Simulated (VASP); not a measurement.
# Cr2Fe (I4/mcm) in VASP: single point with PBE

Aim: the single point of Cr2Fe with PBE.

All numbers are computed with VASP 6.6.1; they aren't measurements. Logs are shortened: lines on timing, memory, paths and dates and some standing lists are left out, and cuts for length are marked.

### Step 1. The cell of the first run

Symmetry: I4/mcm, No. 140, tetragonal system. Conventional cell: a = 5.437 Å, b = 5.437 Å, c = 4.429 Å, α = 90.00°, β = 90.00°, γ = 90.00°. Within 3.1 Å of Cr (site symmetry m2m) lie 4 Fe at 2.32 Å and 11 Cr at 2.46 to 2.89 Å. Within 2.9 Å of Fe (site symmetry 422) lie 2 Fe at 2.21 Å and 8 Cr at 2.32 Å.

### Step 2. Single point, PBE

INCAR reads:

```
PREC     = Accurate       # precision mode
ENCUT    = 600            # plane-wave cutoff, eV
EDIFF    = 1E-6           # SCF threshold, eV
ISMEAR   = -1             # smearing method
SIGMA    = 0.1            # smearing width, eV
LREAL    = False          # projectors in reciprocal space
LASPH    = True           # aspherical terms in the spheres
NELM     = 120            # most SCF steps
ALGO     = Normal         # electronic algorithm
ISIF     = 2              # what is computed and relaxed
LWAVE    = False          # write WAVECAR
LCHARG   = False          # write CHGCAR
GGA      = PE             # functional
NBANDS   = 41             # bands
GGA_COMPAT= False
```

KPOINTS reads:

```
regular mesh
0
Gamma
  10 10 10
```

POSCAR reads:

```
Cr2Fe
1.0
    0.0000000000      0.0000000000      4.4292870000
    2.7182750000     -2.7182750000      2.2146440000
    2.7182750000      2.7182750000     -2.2146440000
Cr Fe
4 2
Direct
    0.6600000000      0.5000000000      0.8200000000
    0.1600000000      0.1800000000      0.5000000000
    0.3400000000      0.5000000000      0.1800000000
    0.8400000000      0.8200000000      0.5000000000
    0.2500000000      0.0000000000      0.0000000000
    0.7500000000      0.0000000000      0.0000000000
```

Potentials or basis: VASP PAW PBE potentials, release 64 (Cr_pv, Fe).

Started as:

```console
$ cat potpaw_PBE.64/Cr_pv/POTCAR potpaw_PBE.64/Fe/POTCAR > POTCAR
$ mpirun -np 1 vasp_std > vasp.out
```

OUTCAR:

```text
PREC = Accurate
   ENCUT = 600
   EDIFF = 1E-6
   ISMEAR = -1
   LREAL = False
   LASPH = True
   NELM = 120
   ISIF = 2
   GGA = PE

 ion  position               nearest neighbor table
   1  0.660  0.500  0.820-   5 2.32   5 2.32   6 2.32   6 2.32   3 2.46   3 2.61   3 2.61   4 2.82
                             2 2.82   2 2.82   4 2.82   4 2.89   4 2.89   2 2.89   2 2.89
   2  0.160  0.180  0.500-   6 2.32   6 2.32   5 2.32   5 2.32   4 2.46   4 2.61   4 2.61   3 2.82
                             1 2.82   1 2.82   3 2.82   3 2.89   3 2.89   1 2.89   1 2.89
   3  0.340  0.500  0.180-   6 2.32   6 2.32   5 2.32   5 2.32   1 2.46   1 2.61   1 2.61   2 2.82
                             4 2.82   4 2.82   2 2.82   2 2.89   2 2.89   4 2.89   4 2.89
   4  0.840  0.820  0.500-   5 2.32   5 2.32   6 2.32   6 2.32   2 2.46   2 2.61   2 2.61   1 2.82
                             3 2.82   3 2.82   1 2.82   1 2.89   1 2.89   3 2.89   3 2.89
   5  0.250  0.000  0.000-   6 2.21   6 2.21   1 2.32   4 2.32   4 2.32   1 2.32   3 2.32   2 2.32
                             2 2.32   3 2.32
   6  0.750  0.000  0.000-   5 2.21   5 2.21   3 2.32   2 2.32   3 2.32   2 2.32   4 2.32   1 2.32
                             4 2.32   1 2.32

  LATTYP: Found a body centered tetragonal cell.
 ALAT       =     5.4365500000
 C/A-ratio  =     0.8147238598

  Lattice vectors:

 A1 = (   2.7182750000,  -2.7182750000,  -2.2146430000)
 A2 = (  -2.7182750000,   2.7182750000,  -2.2146440000)
 A3 = (   2.7182750000,   2.7182750000,   2.2146430000)

Analysis of symmetry for initial positions (statically):
=====================================================================
 Subroutine PRICEL returns:
 Original cell was already a primitive cell.

 Routine SETGRP: Setting up the symmetry group for a
 body centered tetragonal supercell.

 Subroutine GETGRP returns: Found 16 space group operations
 (whereof  8 operations were pure point group operations)
 out of a pool of 16 trial point group operations.

The static configuration has the point symmetry C_4h.
 The point group associated with its full space group is D_4h.

Analysis of symmetry for dynamics (positions and initial velocities):
=====================================================================
 Subroutine PRICEL returns:
 Original cell was already a primitive cell.

 Routine SETGRP: Setting up the symmetry group for a
 body centered tetragonal supercell.

 Subroutine GETGRP returns: Found 16 space group operations
 (whereof  8 operations were pure point group operations)
 out of a pool of 16 trial point group operations.

The dynamic configuration has the point symmetry C_4h.
 The point group associated with its full space group is D_4h.

 Subroutine INISYM returns: Found 16 space group operations
 (whereof  8 operations are pure point group operations),
 and found     1 'primitive' translations

----------------------------------------------------------------------------------------

                                     Primitive cell

  volume of cell :      65.4562

  direct lattice vectors                    reciprocal lattice vectors
     0.000000000  0.000000000  4.429287000     0.000000000  0.183940224  0.225769972
     2.718275000 -2.718275000  2.214644000     0.183940183 -0.183940183  0.000000000
     2.718275000  2.718275000 -2.214644000     0.183940183  0.183940183  0.000000000

  length of vectors
     4.429287000  4.436517328  4.436517328     0.291214845  0.260130701  0.260130701

  position of ions in fractional coordinates (direct lattice)
     0.660000000  0.500000000  0.820000000
     0.160000000  0.180000000  0.500000000
     0.340000000  0.500000000  0.180000000
     0.840000000  0.820000000  0.500000000
     0.250000000  0.000000000  0.000000000
     0.750000000  0.000000000  0.000000000

  ion indices of the primitive-cell ions
   primitive index   ion index
                 1           1
                 2           2
                 3           3
                 4           4
                 5           5
                 6           6

----------------------------------------------------------------------------------------

 KPOINTS: regular mesh

Automatic generation of k-mesh.
 Grid dimensions read from file:
 generate k-points for:   10   10   10

 Generating k-lattice:

  Cartesian coordinates                     Fractional coordinates (reciprocal lattice)
     0.000000000  0.018394022  0.022576997     0.100000000  0.000000000  0.000000000
     0.018394018 -0.018394018  0.000000000     0.000000000  0.100000000  0.000000000
     0.018394018  0.018394018  0.000000000     0.000000000  0.000000000  0.100000000

  Length of vectors
     0.029121485  0.026013070  0.026013070

  Shift w.r.t. Gamma in fractional coordinates (k-lattice)
     0.000000000  0.000000000  0.000000000

 Subroutine IBZKPT returns following result:
 ===========================================

 Found    102 irreducible k-points:

 Following reciprocal coordinates:
            Coordinates               Weight
  0.000000  0.000000  0.000000      1.000000
  0.100000 -0.000000  0.000000      8.000000
  0.200000 -0.000000  0.000000      8.000000
  0.300000 -0.000000  0.000000      8.000000
  0.400000 -0.000000  0.000000      8.000000
  0.500000 -0.000000  0.000000      4.000000
[... 16 lines left out ...]
  0.000000  0.300000  0.000000      4.000000
 -0.400000  0.300000 -0.000000      8.000000
 [... further k-points ...]
   k-points           NKPTS =    102   k-points in BZ     NKDIM =    102   number of bands    NBANDS=     41
   number of dos      NEDOS =    301   number of ions     NIONS =      6
   total plane-waves  NPLWV =  46656
   dimension x,y,z NGX =    36 NGY =   36 NGZ =   36
   dimension x,y,z NGXF=    72 NGYF=   72 NGZF=   72
   ions per type =               4   2
   NGX,Y,Z   is equivalent  to a cutoff of  13.51, 13.49, 13.49 a.u.
   NGXF,Y,Z  is equivalent  to a cutoff of  27.02, 26.98, 26.98 a.u.
 SYSTEM =  unknown system
   PREC   = accura    normal or accurate (medium, high low for compatibility)
   ISTART =      0    job   : 0-new  1-cont  2-samecut
   ICHARG =      2    charge: 1-file 2-atom 10-const
   ISPIN  =      1    spin polarized calculation?
   LNONCOLLINEAR =      F non collinear calculations
   LSORBIT =      F    spin-orbit coupling
   LASPH  =      T    aspherical Exc in radial PAW
   ENCUT  =  600.0 eV  44.10 Ry    6.64 a.u.   8.85  8.86  8.86*2*pi/ulx,y,z
   NELM   =    120;   NELMIN=  2; NELMDL= -5     # of ELM steps
   EDIFF  = 0.1E-05   stopping-criterion for ELM
   LREAL  =      F    real-space projection
   EDIFFG = 0.1E-04   stopping-criterion for IOM
   NSW    =      0    number of steps for IOM
   IBRION =     -1    ionic relax: 0-MD 1-quasi-New 2-CG
   NFREE  =      0    steps in history (QN), initial steepest desc. (CG)
   ISIF   =      2    stress and relaxation
   ISYM   =      2    0-nonsym 1-usesym 2-fastsym
   POTIM  = 0.5000    time-step for ionic-motion
   TEBEG  =    0.0;   TEEND  =   0.0 temperature during run
   PSTRESS=    0.0 pullay stress
   NELECT =      64.0000    total number of electrons
   NUPDOWN=      -1.0000    fix difference up-down
   EMIN   =  10.00;   EMAX   =-10.00  energy-range for DOS
   EFERMI =   0.00;   METHOD = LEGACY
   ISMEAR =    -1;   SIGMA  =   0.10  broadening in eV -4-tet -1-fermi 0-gaus
   EFERMI_NEDOS =   21; number of points for ismear=-14 and -15
   IALGO  =     38    algorithm
   IMIX   =      4    mixing-type and parameters
     AMIX     =   0.40;   BMIX     =  1.00
     AMIX_MAG =   1.60;   BMIX_MAG =  1.00
  volume/ion in A,a.u.               =      10.91        73.62
  Fermi-wavevector in a.u.,A,eV,Ry     =   1.624868  3.070554 35.922026  2.640194
  Thomas-Fermi vector in A             =   2.718084
   LORBIT       =      0    0 simple, 1 ext, 2 COOP (PROOUT), +10 PAW based schemes
   GGA     = PE    functional components
   LHFCALC =     F    Hartree Fock is set to
   AEXX    =    0.0000 exact exchange contribution
   IVDW    =     0    specifies the selected vdW correction
   LEPSILON=     F    determine dielectric tensor
   LRPA    =     F    only Hartree local field effects (RPA)
 non-spin polarized calculation
  energy-cutoff  :      600.00
  volume of cell :       65.46
 maximum number of plane-waves:      2209
   NGX = 17   NGY = 17   NGZ = 17

 number of electron      63.9999986 magnetization

 Free energy of the ion-electron system (eV)
  ---------------------------------------------------
  ext. energy  EPLUGINS =         0.00000000
  ---------------------------------------------------
  free energy    TOTEN  =       -52.99392720 eV

  energy without entropy =      -52.75724236  energy(sigma->0) =      -52.87558478

 E-fermi :   9.8274     XC(G=0): -13.7613

 val. band max:        9.8272800316   @ k =   0.3000   0.1000   0.1000
 cond. band min:       9.8276458959   @ k =  -0.4000   0.3000  -0.0000
 fundamental gap:      0.0003658643
 Fermi energy:         9.8273567443

 k-point     1 :       0.0000    0.0000    0.0000
  band No.  band energies     occupation
      1     -33.3011      2.00000
      2     -33.2572      2.00000
      3     -33.1977      2.00000
      4     -33.1977      2.00000
      5     -33.1746      2.00000
      6     -33.1746      2.00000
[... 33 lines left out ...]
     40      11.7735      0.00000
     41      11.7735      0.00000

 k-point     2 :       0.1000   -0.0000    0.0000
  band No.  band energies     occupation
      1     -33.3086      2.00000
      2     -33.2609      2.00000
      3     -33.2155      2.00000
      4     -33.2055      2.00000
      5     -33.1546      2.00000
      6     -33.1536      2.00000
[... 33 lines left out ...]
     40      11.7470      0.00000
     41      11.7546      0.00000

 k-point     3 :       0.2000   -0.0000    0.0000
  band No.  band energies     occupation
      1     -33.3239      2.00000
      2     -33.2801      2.00000
      3     -33.2317      2.00000
      4     -33.1885      2.00000
      5     -33.1274      2.00000
      6     -33.1269      2.00000
[... 875 lines left out ...]
      2     -33.2546      2.00000
      3     -33.2499      2.00000
      4     -33.2025      2.00000
      5     -33.1622      2.00000
      6     -33.1331      2.00000
[... 33 lines left out ...]
     40      11.8739      0.00000
     41      11.9206      0.00000

 k-point    24 :      -0.4000    0.3000   -0.0000
  band No.  band energies     occupation
      1     -33.3529      2.00000
      2     -33.2644      2.00000
      3     -33.2079      2.00000
      4     -33.2043      2.00000
      5     -33.1300      2.00000
      6     -33.0951      2.00000
[... 33 lines left out ...]
     40      11.5609      0.00000
     41      11.6260      0.00000

 [... further k-points ...]
[... 5 lines left out ...]
  --------------------------------------------------------------------------------------
  -------------------------------------------------------------------------------------
  Total        6.9696301      6.9696301      9.2862680      0.0000000     -0.0000013      0.0000000
  in kB      170.5963413    170.5963413    227.3009213      0.0000000     -0.0000314      0.0000000
  external PRESSURE =     189.4978679 kB  Pullay stress =       0.0000000 kB

 VOLUME and BASIS-vectors are now :
 -----------------------------------------------------------------------------
  energy-cutoff  :      600.00
  volume of cell :       65.46
      direct lattice vectors                 reciprocal lattice vectors
     0.000000000  0.000000000  4.429287000     0.000000000  0.183940224  0.225769972
     2.718275000 -2.718275000  2.214644000     0.183940183 -0.183940183  0.000000000
     2.718275000  2.718275000 -2.214644000     0.183940183  0.183940183  0.000000000

 POSITION                                       TOTAL-FORCE (eV/Angst)
 -----------------------------------------------------------------------------------
      3.58812      0.86985      2.21464        -0.670189     -0.670189      0.000000
      1.84843      0.86985     -0.00000         0.670189     -0.670189      0.000000
      1.84843     -0.86985      2.21464         0.670189      0.670189     -0.000000
      3.58812     -0.86985      4.42929        -0.670189      0.670189     -0.000000
      0.00000      0.00000      1.10732         0.000000     -0.000000      0.000000
      0.00000      0.00000      3.32197         0.000000      0.000000      0.000000
 -----------------------------------------------------------------------------------
    total drift:                                0.000000      0.000000     -0.000000

  FREE ENERGIE OF THE ION-ELECTRON SYSTEM (eV)
  ---------------------------------------------------
  free  energy   TOTEN  =       -52.9939271970 eV

  energy  without entropy=      -52.7572423555  energy(sigma->0) =      -52.87558478
```

It took 12 min on 1 thread of Intel Xeon 8259CL, shared host; peak memory 0.4 GiB.

Results:

* Free energy: -52.9939 eV
* Pressure: 18.9 GPa
* Largest force: 0.948 eV/Å
* Band gap on the k mesh: zero (band 32 reaches 10.32 eV, above the bottom of band 33 at 9.63 eV)

Forces in eV/Å, atoms in the order of the input:
```
Cr  -0.670 -0.670  0.000
Cr   0.670 -0.670  0.000
Cr   0.670  0.670  0.000
Cr  -0.670  0.670  0.000
Fe   0.000  0.000  0.000
Fe   0.000  0.000  0.000
```

Levels at points of the mesh, in eV from the Fermi level:
| k point | band 29 | band 30 | band 31 | band 32 | band 33 | band 34 | band 35 | band 36 |
| --- | --- | --- | --- | --- | --- | --- | --- | --- |
| (0.00, 0.00, 0.00) | -0.74 | -0.51 | -0.51 | -0.49 | 0.00 | 0.21 | 0.24 | 0.39 |
| (0.50, 0.00, 0.00) | -0.80 | -0.80 | -0.38 | -0.38 | 0.40 | 0.40 | 0.66 | 0.66 |
| (0.00, 0.50, 0.00) | -0.70 | -0.46 | -0.36 | -0.32 | 0.18 | 0.29 | 1.06 | 1.18 |
| (0.00, 0.50, 0.50) | -0.99 | 0.21 | 0.21 | 0.33 | 0.33 | 0.62 | 1.04 | 1.04 |

Caveat: the run has no spin polarisation. Spin polarisation is off, so any magnetic state and its effect on volume and gap are missing.
